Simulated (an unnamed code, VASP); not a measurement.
One calculation of LuAlN2, two programs

File INCAR:

```
PREC = Accurate ; ENCUT = 1330
EDIFF = 1E-6 ; ISMEAR = 0
SIGMA = 0.01 ; LREAL = F
LASPH = T ; NELM = 120
ALGO = Normal ; ISIF = 2
LWAVE = F ; LCHARG = F
GGA = PE ; NBANDS = 27
GGA_COMPAT = F
```

KPOINTS

```
regular mesh
0
Gamma
  8 8 8
```

The input POSCAR:

```
LuAlN2
1.0
    1.5662938592      0.9043001812      5.0351221489
   -1.5662938592      0.9043001812      5.0351221489
    0.0000000000     -1.8086003625      5.0351221489
Al Lu N
1 1 2
Direct
    1.0000000000      0.0000000000      0.0000000000
    0.5000000000      0.5000000000      0.5000000000
    0.2594600289      0.2594600289      0.2594600289
    0.7405399711      0.7405399711      0.7405399711
```

Input for the unnamed code:

```yaml
crystal:
  lattice:
    - [1.5662938592, 0.9043001812, 5.0351221489]
    - [-1.5662938592, 0.9043001812, 5.0351221489]
    - [0.0, -1.8086003625, 5.0351221489]
  atoms:
    - { symbol: Al, position: [1.0, 0.0, 0.0] }
    - { symbol: Lu, position: [0.5, 0.5, 0.5] }
    - { symbol: "N", position: [0.2594600289, 0.2594600289, 0.2594600289] }
    - { symbol: "N", position: [0.7405399711, 0.7405399711, 0.7405399711] }
kpoints:
  mp_grid: { grid: [8, 8, 8] }
hamiltonian:
  xc: pbe
scf:
  occupations: { method: fixed }
  n_extra_bands: 5
output:
  forces: true
  stress: true
  eigenvalues: true
```

Alike in both runs: task single point; functional PBE; k mesh 8 × 8 × 8; no spin polarisation.

|  | VASP | unnamed code |
| --- | --- | --- |
| version | VASP 6.6.1 | unnamed code |
| potentials or method | VASP PAW PBE potentials, release 64 (Al, Lu, N_h) | plane waves, PAW |
| plane-wave cutoff (eV) | 1330 | 420 |
| occupations | gaussian, width 0.01 eV | fixed |
| valence electrons in the cell | 38 | 38 |

|  | VASP | unnamed code | unnamed code less VASP |
| --- | --- | --- | --- |
| gap on the k mesh at the Fermi level (eV) | 0.58 | 0.58 | +0.001 |
| pressure (GPa) | 7.3 | 6.5 | -0.79 |
| traceless stress, the component that is largest in VASP (GPa) | 0.06 | 0.08 | +0.024 |
| rms of the force components (eV/Å) | 0.071 | 0.039 | -0.0318 |

Atom by atom the forces differ by 0.032 eV/Å (rms over components).

Neither program's run includes spin-orbit coupling.

Cost of the runs:

- unnamed code: 1.8 s of wall time on 2 threads of an Arm Neoverse V2, started by `dft run input.yaml --threads 2 --pin off --max-ram 2764MiB --backend cpu --events-out ev --progress --plain --runs-dir out`.

Each time is that of a single run on a host shared with other jobs, which can slow it. A run may also have computed things that aren't shown. The unnamed code was a development build.
